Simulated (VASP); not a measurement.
# Mn (Im-3m) in VASP: further runs

Mn is run at these levels: PBE, LDA; tasks: single point.

Everything below comes from runs of VASP 6.6.1. Logs are shortened: lines on timing, memory, paths and dates and some standing lists are left out, and cuts for length are marked.

## (1) The cell of the first run

It takes space group Im-3m (No. 229, cubic). The conventional cell has a = 2.550 Å, b = 2.550 Å, c = 2.550 Å, α = 90.00°, β = 90.00°, γ = 90.00°. Within 2.9 Å of Mn (site symmetry m-3m) lie 14 Mn at 2.21 to 2.55 Å.

## (2) Single point, PBE

File INCAR:

```
SYSTEM = Mn
ALGO = Normal
EDIFF = 1E-6
ENCUT = 500
GGA = PE
GGA_COMPAT = .FALSE.
ISIF = 2
ISMEAR = 1
LASPH = .TRUE.
LCHARG = .FALSE.
LREAL = .FALSE.
LWAVE = .FALSE.
NBANDS = 12
NELM = 120
PREC = Accurate
SIGMA = 0.27211386245988
```

File KPOINTS:

```
k-points
0
G
  2 2 2
  0 0 0
```

File POSCAR:

```
Mn
1.0
   -1.2748117027      1.2748117027      1.2748117027
    1.2748117027     -1.2748117027      1.2748117027
    1.2748117027      1.2748117027     -1.2748117027
Mn
1
Direct
    0.0000000000      0.0000000000      0.0000000000
```

Potentials or basis: VASP PAW PBE potentials, release 64 (Mn_pv).

On the command line:

```console
> cat potpaw_PBE.64/Mn_pv/POTCAR > POTCAR
> mpirun -np 1 vasp_std > vasp.out
```

OUTCAR:

```text
SYSTEM = Mn
   EDIFF = 1E-6
   ENCUT = 500
   GGA = PE
   ISIF = 2
   ISMEAR = 1
   LASPH = .TRUE.
   LREAL = .FALSE.
   NELM = 120
   PREC = Accurate

 ion  position               nearest neighbor table
   1  0.000  0.000  0.000-

  LATTYP: Found a body centered cubic cell.
 ALAT       =     2.5496234054

  Lattice vectors:

 A1 = (  -1.2748117027,   1.2748117027,   1.2748117027)
 A2 = (   1.2748117027,  -1.2748117027,   1.2748117027)
 A3 = (   1.2748117027,   1.2748117027,  -1.2748117027)

Analysis of symmetry for initial positions (statically):
=====================================================================
 Subroutine PRICEL returns:
 Original cell was already a primitive cell.

 Routine SETGRP: Setting up the symmetry group for a
 body centered cubic supercell.

 Subroutine GETGRP returns: Found 48 space group operations
 (whereof 48 operations were pure point group operations)
 out of a pool of 48 trial point group operations.

The static configuration has the point symmetry O_h .

Analysis of symmetry for dynamics (positions and initial velocities):
=====================================================================
 Subroutine PRICEL returns:
 Original cell was already a primitive cell.

 Routine SETGRP: Setting up the symmetry group for a
 body centered cubic supercell.

 Subroutine GETGRP returns: Found 48 space group operations
 (whereof 48 operations were pure point group operations)
 out of a pool of 48 trial point group operations.

The dynamic configuration has the point symmetry O_h .

 Subroutine INISYM returns: Found 48 space group operations
 (whereof 48 operations are pure point group operations),
 and found     1 'primitive' translations

----------------------------------------------------------------------------------------

                                     Primitive cell

  volume of cell :       8.2870

  direct lattice vectors                    reciprocal lattice vectors
    -1.274811703  1.274811703  1.274811703     0.000000000  0.392214787  0.392214787
     1.274811703 -1.274811703  1.274811703     0.392214787  0.000000000  0.392214787
     1.274811703  1.274811703 -1.274811703     0.392214787  0.392214787  0.000000000

  length of vectors
     2.208038639  2.208038639  2.208038639     0.554675471  0.554675471  0.554675471

  position of ions in fractional coordinates (direct lattice)
[... 60 lines left out ...]
   NFREE  =      0    steps in history (QN), initial steepest desc. (CG)
   ISIF   =      2    stress and relaxation
   ISYM   =      2    0-nonsym 1-usesym 2-fastsym
   POTIM  = 0.5000    time-step for ionic-motion
   TEBEG  =    0.0;   TEEND  =   0.0 temperature during run
   PSTRESS=    0.0 pullay stress
   NELECT =      13.0000    total number of electrons
   NUPDOWN=      -1.0000    fix difference up-down
   EMIN   =  10.00;   EMAX   =-10.00  energy-range for DOS
   EFERMI =   0.00;   METHOD = LEGACY
   ISMEAR =     1;   SIGMA  =   0.27  broadening in eV -4-tet -1-fermi 0-gaus
   EFERMI_NEDOS =   21; number of points for ismear=-14 and -15
   IALGO  =     38    algorithm
   IMIX   =      4    mixing-type and parameters
     AMIX     =   0.40;   BMIX     =  1.00
     AMIX_MAG =   1.60;   BMIX_MAG =  1.00
  volume/ion in A,a.u.               =       8.29        55.92
  Fermi-wavevector in a.u.,A,eV,Ry     =   1.902202  3.594640 49.230933  3.618371
  Thomas-Fermi vector in A             =   2.940913
   LORBIT       =      0    0 simple, 1 ext, 2 COOP (PROOUT), +10 PAW based schemes
   GGA     = PE    functional components
   LHFCALC =     F    Hartree Fock is set to
   AEXX    =    0.0000 exact exchange contribution
   IVDW    =     0    specifies the selected vdW correction
   LEPSILON=     F    determine dielectric tensor
   LRPA    =     F    only Hartree local field effects (RPA)
 non-spin polarized calculation
 Methfessel and Paxton  Order N= 1 SIGMA  =   0.27
  energy-cutoff  :      500.00
  volume of cell :        8.29
 maximum number of plane-waves:       236
 NGX is ok and might be reduce to    16
   NGX =  7   NGY =  7   NGZ =  7

 number of electron      13.0000002 magnetization

 Free energy of the ion-electron system (eV)
  ---------------------------------------------------
  ext. energy  EPLUGINS =         0.00000000
  ---------------------------------------------------
  free energy    TOTEN  =        -5.55433643 eV

  energy without entropy =       -5.52125153  energy(sigma->0) =       -5.54330813

 E-fermi :  16.4609     XC(G=0): -15.5846

 val. band max:       16.2836462673   @ k =   0.5000   0.0000   0.0000
 cond. band min:      16.4884485627   @ k =   0.5000   0.0000   0.0000
 fundamental gap:      0.2048022954
 Fermi energy:        16.4608993331

 k-point     1 :       0.0000    0.0000    0.0000
  band No.  band energies     occupation
      1     -31.9797      2.00000
      2     -31.9797      2.00000
      3     -31.9796      2.00000
      4       5.3486      2.00000
      5      13.4008      2.00000
      6      13.4008      2.00000
      7      13.4008      2.00000
      8      16.2085      2.03174
      9      16.2085      2.03174
     10      40.8894      0.00000
     11      40.8894      0.00000
     12      40.8894      0.00000
[... 16 lines left out ...]
 k-point     3 :       0.5000    0.5000    0.5000
  band No.  band energies     occupation
      1     -33.1647      2.00000
      2     -33.1647      2.00000
      3     -33.1647      2.00000
      4       8.5020      2.00000
      5       8.5020      2.00000
      6      18.1274     -0.00000
      7      18.1274     -0.00000
      8      18.1274     -0.00000
      9      28.3704      0.00000
     10      28.3704      0.00000
     11      28.3704      0.00000
     12      36.6995      0.00000

------------------------ aborting loop because EDIFF is reached ----------------------------------------

  FORCE on cell =-STRESS in cart. coord.  units (eV):
  Direction    XX          YY          ZZ          XY          YZ          ZX
  --------------------------------------------------------------------------------------
  -------------------------------------------------------------------------------------
  Total        8.2910451      8.2910451      8.2910451      0.0000000      0.0000000     -0.0000000
  in kB     1602.9565224   1602.9565224   1602.9565224      0.0000000      0.0000000     -0.0000000
  external PRESSURE =    1602.9565224 kB  Pullay stress =       0.0000000 kB

 VOLUME and BASIS-vectors are now :
 -----------------------------------------------------------------------------
  energy-cutoff  :      500.00
  volume of cell :        8.29
      direct lattice vectors                 reciprocal lattice vectors
    -1.274811703  1.274811703  1.274811703     0.000000000  0.392214787  0.392214787
     1.274811703 -1.274811703  1.274811703     0.392214787  0.000000000  0.392214787
     1.274811703  1.274811703 -1.274811703     0.392214787  0.392214787  0.000000000

 POSITION                                       TOTAL-FORCE (eV/Angst)
 -----------------------------------------------------------------------------------
      0.00000      0.00000      0.00000         0.000000      0.000000     -0.000000
 -----------------------------------------------------------------------------------
    total drift:                                0.000000      0.000000     -0.000000

  FREE ENERGIE OF THE ION-ELECTRON SYSTEM (eV)
  ---------------------------------------------------
  free  energy   TOTEN  =        -5.5543364270 eV

  energy  without entropy=       -5.5212515271  energy(sigma->0) =       -5.54330813
```

stdout:

```text
POSCAR found type information on POSCAR Mn
 POSCAR found :  1 types and       1 ions
 scaLAPACK will be used
 LDA part: xc-table for (Slater+PW92), standard interpolation
 POSCAR, INCAR and KPOINTS ok, starting setup
 FFT: planning ... GRIDC
 FFT: planning ... GRID_SOFT
 FFT: planning ... GRID
 WAVECAR not read
 entering main loop
```

Run time: 3 s. Hardware: 1 thread of Intel Xeon Platinum 8488C (Sapphire Rapids), shared host; peak memory 0.1 GiB.

What came out:

| Quantity | Value |
| --- | --- |
| Free energy | -5.5543 eV |
| Pressure | 160.3 GPa |

Caveat: the k points lie up to 1.74 Å⁻¹ apart; the run has no spin polarisation. Spin polarisation is off, so any magnetic state and its effect on volume and gap are missing.

## (3) Single point, LDA, collinear spin, ferromagnetic start

This run uses another cell than the first one, of 10.82 Å³/atom, 1.305 times its volume.

File INCAR:

```
SYSTEM = Mn
ALGO = Normal ; EDIFF = 1E-6
ENCUT = 500 ; GGA_COMPAT = .False.
ISIF = 2 ; ISMEAR = 0
ISPIN = 2 ; LASPH = .True.
LCHARG = .False. ; LMAXMIX = 4
LORBIT = 11 ; LREAL = .False.
LWAVE = .False. ; MAGMOM = 0.76
NBANDS = 16 ; NELM = 200
PREC = Accurate ; SIGMA = 0.1
```

File KPOINTS:

```
k-points
0
Gamma
  2 2 2
  0 0 0
```

File POSCAR:

```
Mn
1.0
   -1.3932737400      1.3932737400      1.3932737400
    1.3932737400     -1.3932737400      1.3932737400
    1.3932737400      1.3932737400     -1.3932737400
Mn
1
Direct
    0.0000000000      0.0000000000      0.0000000000
```

Potentials or basis: VASP PAW LDA potentials, release 64 (Mn_pv).

On the command line:

```console
> cat potpaw_LDA.64/Mn_pv/POTCAR > POTCAR
> mpirun -np 1 vasp_std > vasp.out
```

Wall time 3.3 s (1 thread of Intel Xeon Platinum 8488C (Sapphire Rapids), shared host); peak memory 0.11 GiB.

It converged, with:

* Free energy: -8.9117 eV
* Pressure: 7.3 GPa
* Net moment: 2.50 μB per cell
* Site moments: Mn +2.16 μB
* Valence electrons inside the program's atomic spheres: Mn 12.07

Levels at points of the mesh, in eV from the Fermi level:
Spin up:
```tsv
k point	band 4	band 5	band 6	band 7	band 8	band 9	band 10	band 11	band 12	band 13
(0.00, 0.00, 0.00)	-9.85	-2.58	-2.58	-2.58	-0.98	-0.98	22.42	22.42	22.42	28.13
(0.50, 0.00, 0.00)	-6.12	-4.06	-0.87	-0.67	-0.57	1.00	8.11	16.61	20.22	23.94
(0.50, 0.50, 0.50)	-6.09	-6.09	0.63	0.63	0.63	9.30	9.30	9.30	15.97	15.97
```
Spin down:
| k point | band 3 | band 4 | band 5 | band 6 | band 7 | band 8 |
| --- | --- | --- | --- | --- | --- | --- |
| (0.00, 0.00, 0.00) | -46.74 | -8.40 | -1.19 | -1.19 | -1.19 | 1.37 |
| (0.50, 0.00, 0.00) | -46.74 | -4.56 | -2.69 | 0.91 | 1.18 | 1.68 |
| (0.50, 0.50, 0.50) | -47.30 | -4.09 | -4.09 | 2.09 | 2.09 | 2.09 |

Caveat: the k points lie up to 1.59 Å⁻¹ apart.

## (4) Single point, PBE, collinear spin, ferromagnetic start

This run uses another cell than the first one, of 10.82 Å³/atom, 1.305 times its volume.

File INCAR:

```
SYSTEM = Mn
PREC     = Accurate       ! precision mode
ENCUT    = 500            ! plane-wave cutoff, eV
EDIFF    = 1E-6           ! SCF threshold, eV
ISMEAR   = 0              ! smearing method
SIGMA    = 0.1            ! smearing width, eV
LREAL    = .FALSE.        ! projectors in reciprocal space
LASPH    = .TRUE.         ! aspherical terms in the spheres
NELM     = 200            ! most SCF steps
ALGO     = Normal         ! electronic algorithm
ISIF     = 2              ! what is computed and relaxed
LWAVE    = .FALSE.        ! write WAVECAR
LCHARG   = .FALSE.        ! write CHGCAR
ISPIN    = 2              ! spin polarisation
MAGMOM   = 2              ! initial moments
LORBIT   = 11             ! projections on sites
LMAXMIX  = 4              ! l up to which the mixer works
GGA      = PE             ! functional
NBANDS   = 16             ! bands
GGA_COMPAT= .FALSE.
```

File KPOINTS:

```
Automatic mesh
0
G
  2 2 2
  0 0 0
```

POSCAR is that of step 3.

Potentials or basis: VASP PAW PBE potentials, release 64 (Mn_pv).

On the command line:

```console
> cat potpaw_PBE.64/Mn_pv/POTCAR > POTCAR
> mpirun -np 1 vasp_std > vasp.out
```

Run time: 5 s. Hardware: 1 thread of Intel Xeon Platinum 8488C (Sapphire Rapids), shared host; peak memory 0.12 GiB.

The run converged. Its results:

* Free energy: -8.0249 eV
* Pressure: 25.0 GPa
* Net moment: 2.50 μB per cell
* Site moments: Mn +2.14 μB
* Valence electrons inside the program's atomic spheres: Mn 12.06

Levels at points of the mesh, in eV from the Fermi level:
Spin up:
```
           k point  band 5  band 6  band 7  band 8  band 9  band 10  band 11  band 12
(0.00, 0.00, 0.00)   -2.27   -2.27   -2.27   -1.05   -1.05    22.37    22.37    22.37
(0.50, 0.00, 0.00)   -3.78   -0.80   -0.73   -0.65    1.30     8.22    16.51    20.47
(0.50, 0.50, 0.50)   -6.15    0.93    0.93    0.93    9.40     9.40     9.40    15.76
```
Spin down:
| k point | band 1 | band 2 | band 3 | band 4 | band 5 | band 6 | band 7 | band 8 | band 9 | band 10 |
| --- | --- | --- | --- | --- | --- | --- | --- | --- | --- | --- |
| (0.00, 0.00, 0.00) | -46.89 | -46.89 | -46.89 | -8.09 | -1.08 | -1.08 | -1.08 | 1.90 | 1.90 | 24.14 |
| (0.50, 0.00, 0.00) | -47.68 | -47.15 | -46.90 | -4.28 | -2.55 | 1.25 | 1.57 | 2.18 | 2.56 | 9.95 |
| (0.50, 0.50, 0.50) | -47.44 | -47.44 | -47.44 | -3.58 | -3.58 | 2.18 | 2.18 | 2.18 | 10.88 | 10.88 |

Caveat: the k points lie up to 1.59 Å⁻¹ apart.

## (5) Single point, PBE, collinear spin, ferromagnetic start

This run uses another cell than the first one, of 10.82 Å³/atom, 1.305 times its volume.

File INCAR:

```
ALGO = Normal
EDIFF = 1E-6
ENCUT = 500
GGA = PE
GGA_COMPAT = False
ISIF = 2
ISMEAR = -1
ISPIN = 2
LASPH = True
LCHARG = False
LMAXMIX = 4
LORBIT = 11
LREAL = False
LWAVE = False
MAGMOM = 0.76
NBANDS = 16
NELM = 200
PREC = Accurate
SIGMA = 0.025851999786435532
```

File KPOINTS:

```
k-points
0
Gamma
  2 2 2
```

POSCAR is that of step 4.

On the command line:

```console
> cat potpaw_PBE.64/Mn_pv/POTCAR > POTCAR
> mpirun -np 1 vasp_std > vasp.out
```

Run time: 4.6 s. Hardware: 1 thread of Intel Xeon Platinum 8488C (Sapphire Rapids), shared host; peak memory 0.11 GiB.

Results (log left out):

| Item | Value |
| --- | --- |
| Free energy | -8.0249 eV |
| Pressure | 24.9 GPa |
| Net moment | 2.50 μB per cell |
| Site moments | Mn +2.14 μB |
| Valence electrons inside the program's atomic spheres | Mn 12.06 |

Levels at points of the mesh, in eV from the Fermi level:
Spin up:
```tsv
k point	band 6	band 7	band 8	band 9	band 10	band 11
(0.00, 0.00, 0.00)	-2.27	-2.27	-1.05	-1.05	22.37	22.37
(0.50, 0.00, 0.00)	-0.80	-0.73	-0.65	1.30	8.22	16.51
(0.50, 0.50, 0.50)	0.93	0.93	0.93	9.40	9.40	9.40
```
Spin down:
| k point | band 3 | band 4 | band 5 | band 6 | band 7 | band 8 |
| --- | --- | --- | --- | --- | --- | --- |
| (0.00, 0.00, 0.00) | -46.89 | -8.09 | -1.08 | -1.08 | -1.08 | 1.90 |
| (0.50, 0.00, 0.00) | -46.90 | -4.28 | -2.55 | 1.25 | 1.57 | 2.18 |
| (0.50, 0.50, 0.50) | -47.44 | -3.58 | -3.58 | 2.18 | 2.18 | 2.18 |

Caveat: the k points lie up to 1.59 Å⁻¹ apart.

## (6) The runs side by side

```tsv
level	potentials or basis	spin	cell	smearing	gap on the mesh (eV)	pressure (GPa)	moment (μB)
PBE	VASP PAW PBE potentials, release 64 (Mn_pv)	off	a = 2.208 Å, angles 109.5°, 1 atom	methfessel-paxton 0.272114 eV	none	160.3	-
LDA	VASP PAW LDA potentials, release 64 (Mn_pv)	collinear, ferromagnetic start	a = 2.413 Å, angles 109.5°, 1 atom	gaussian 0.1 eV	none	7.3	2.50
PBE	VASP PAW PBE potentials, release 64 (Mn_pv)	collinear, ferromagnetic start	a = 2.413 Å, angles 109.5°, 1 atom	gaussian 0.1 eV	none	25.0	2.50
PBE	VASP PAW PBE potentials, release 64 (Mn_pv)	collinear, ferromagnetic start	a = 2.413 Å, angles 109.5°, 1 atom	fermi-dirac 0.025852 eV	none	24.9	2.50
```

Alike in all rows: task single point; k mesh 2 × 2 × 2; cutoff (eV) 500.

Caveats: all runs use coarse meshes.

Absolute energies hang on the potentials; compare differences alone.
